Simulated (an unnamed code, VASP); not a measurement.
**One calculation of Ni, two programs**

```
Ni
1.0
     0.00000    1.71409    1.71409
     1.71409    0.00000    1.71409
     1.71409    1.71409    0.00000
Ni
1
Direct
  0.00000 0.00000 0.00000
```

Alike in both runs: task single point; functional PBE0; k mesh 8 × 8 × 8; occupations fermi-dirac, width 0.05 eV; collinear spin.

```csv
,VASP,unnamed code
version,VASP 6.6.1,unnamed code
potentials or method,"VASP PAW PBE potentials, release 64 (Ni)",unnamed-code PAW
plane-wave cutoff (eV),520,420
valence electrons in the cell,10,18
```

The unnamed code gave:

| Quantity | Value |
| --- | --- |
| gap on the k mesh at the Fermi level (eV) | none |
| pressure (GPa) | 12.6 |
| net moment per atom (μB) | 0.70 |
| size of the moment on the site where the two differ most (μB) | 0.82 |

Q: What did VASP give for the same quantities?

A: gap on the k mesh at the Fermi level (eV): none; pressure (GPa): 12.7; net moment per atom (μB): 0.70; size of the moment on the site where the two differ most (μB): 0.72.

Site moments also hang on the region over which each program counts them. A gap of «none» marks a metal or a gap that the smearing closes. VASP's potentials hold 10 valence electrons a cell and the unnamed code's 18, so a difference there can come from the potentials and not from the codes.

The k mesh is coarse, so the values compare programs but aren't converged. Noted on the unnamed code's run: the magnetic or orbital state may not be the lowest.

Run times:

|  | VASP | unnamed code |
| --- | --- | --- |
| wall time | not given | 27 s |
| run on | 1 core | 2 threads |
| processor | virtual AMD Turin | AMD EPYC 7R13 (Zen 3) |
| GPUs | none | 1 NVIDIA H100 GPU |
| launch command | `mpirun -np 1 vasp_std > vasp.out` | not recorded |

Each run was timed once on a host shared with other jobs, which can slow it. A run may also have computed things that aren't shown. The unnamed code was a development build. These times show the scale of the cost.
